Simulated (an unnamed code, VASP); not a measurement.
P in VASP and in the unnamed code

INCAR

```
SYSTEM = P
PREC     = Accurate       ! precision mode
ENCUT    = 520            ! plane-wave cutoff, eV
EDIFF    = 1E-6           ! SCF threshold, eV
ISMEAR   = 0              ! smearing method
SIGMA    = 0.05           ! smearing width, eV
LREAL    = .FALSE.        ! projectors in reciprocal space
LASPH    = .TRUE.         ! aspherical terms in the spheres
NELM     = 60             ! most SCF steps
ALGO     = Normal         ! electronic algorithm
ISIF     = 2              ! what is computed and relaxed
LWAVE    = .FALSE.        ! write WAVECAR
LCHARG   = .TRUE.         ! write CHGCAR
LELF     = .TRUE.         ! ELF
LVHAR    = .TRUE.       
NBANDS   = 12             ! bands
```

File KPOINTS:

```
Automatic mesh
0
G
  12 12 12
  0 0 0
```

Contents of POSCAR:

```
P
1.0
    3.3830200862      0.0000000000      0.0000000000
    1.6915100431     -2.5151650373      1.8589441358
    1.6915100431     -2.5151650373     -1.8589441358
P
2
Direct
    0.7500000000      0.3033091100      0.1966908900
    0.2500000000      0.6966908900      0.8033091100
```

Input for the unnamed code:

```yaml
crystal:
  lattice:
    - [3.3830200862, 0.0, 0.0]
    - [1.6915100431, -2.5151650373, 1.8589441358]
    - [1.6915100431, -2.5151650373, -1.8589441358]
  atoms:
    - { symbol: P, position: [0.75, 0.30330911, 0.19669089] }
    - { symbol: P, position: [0.25, 0.69669089, 0.80330911] }
basis:
  ecutwfc: 420
  fft_grid_basis: typed
kpoints:
  mp_grid: { grid: [12, 12, 12] }
hamiltonian:
  xc: lda
  pseudopotentials: { kind: paw }
scf:
  occupations: { method: gaussian, width: 0.05 }
output:
  forces: true
  stress: true
  eigenvalues: true
  bader: true
  write_density: true
  volumetric_format: npy
```

Alike in both runs: task single point; functional LDA; k mesh 12 × 12 × 12; occupations gaussian, width 0.05 eV; no spin polarisation.

|  | VASP | unnamed code |
| --- | --- | --- |
| version | VASP 6.6.1 | unnamed code |
| potentials or method | VASP PAW LDA potentials, release 64 (P) | scalar-relativistic, plane waves, PAW |
| plane-wave cutoff (eV) | 520 | 420 |
| valence electrons in the cell | 10 | 10 |

VASP gave:

| Quantity | Value |
| --- | --- |
| gap on the k mesh at the Fermi level (eV) | none |
| pressure (GPa) | -2.3 |
| traceless stress, the component that is largest in VASP (GPa) | 0.75 |
| rms of the force components (eV/Å) | 0.152 |

Task: What did the unnamed code give for the same quantities?

Result: gap on the k mesh at the Fermi level (eV): none; pressure (GPa): -2.1; traceless stress, the component that is largest in VASP (GPa): 0.88; rms of the force components (eV/Å): 0.177.

LDA's correlation is that of Perdew and Zunger in VASP and of Perdew and Wang (1992) in the unnamed code. Atom by atom the forces differ by 0.025 eV/Å (rms over components). A gap of «none» marks a metal or a gap that the smearing closes.

Cost of the runs:

|  | VASP | unnamed code |
| --- | --- | --- |
| wall time | not given | 36 s |
| run on | 1 core | 1 thread |
| processor | Intel Xeon Platinum 8488C (Sapphire Rapids) | Arm Neoverse N1 |
| launch command | `mpirun -np 1 vasp_std > vasp.out` | `dft run input.yaml --threads 1 --pin off --max-ram 2560MiB --backend cpu --events-out ev --progress --plain --runs-dir out` |

Each run was timed once on a shared host, so it is rough. A run may also have computed things that aren't shown. The unnamed code was a development build. These times show the scale of the cost.
